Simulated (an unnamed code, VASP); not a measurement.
One calculation of HgTe, two programs

```
Hg Te
1.0
     2.91858   -3.42228    0.00000
     2.91858    3.42228    0.00000
     0.00000    0.00000    6.07252
Hg Te
2 2
Direct
  0.33194 0.66806 0.75000
  0.66806 0.33194 0.25000
  0.77075 0.22925 0.75000
  0.22925 0.77075 0.25000
```

Alike in both runs: task single point; functional PBE; k mesh 12 × 12 × 10; occupations gaussian, width 0.15 eV; no spin polarisation.

```csv
,VASP,unnamed code
version,VASP 6.6.1,unnamed code
potentials or method,"VASP PAW PBE potentials, release 64 (Hg, Te)","scalar-relativistic, plane waves, PAW"
plane-wave cutoff (eV),520,420
valence electrons in the cell,36,72
```

The unnamed code gave:

| Property | Result |
| --- | --- |
| gap on the k mesh at the Fermi level (eV) | none |
| pressure (GPa) | 0.0 |
| traceless stress, the component that is largest in VASP (GPa) | -1.24 |
| rms of the force components (eV/Å) | 0.026 |

**Question.** Which values does VASP return?

**Answer.** gap on the k mesh at the Fermi level (eV): none; pressure (GPa): 0.1; traceless stress, the component that is largest in VASP (GPa): -1.25; rms of the force components (eV/Å): 0.022.

Atom by atom the forces differ by 0.004 eV/Å (rms over components). A gap of «none» marks a metal or a gap that the smearing closes. With one functional, cell and mesh, what is left measures potentials, basis and numerics. VASP's potentials hold 36 valence electrons a cell and the unnamed code's 72, so a difference there can come from the potentials and not from the codes.

Spin-orbit coupling is off throughout.

Run times:

- unnamed code: 32 s of wall time on 1 thread of an AMD EPYC 9R45 (Zen 5), started by `dft run input.yaml --threads 1 --pin off --max-ram 2560MiB --backend cpu --events-out ev --progress --plain --runs-dir out`.

Each time is that of a single run on a shared host, so it is rough. A run may also have computed things that aren't shown. The unnamed code was a development build. These times show the scale of the cost.
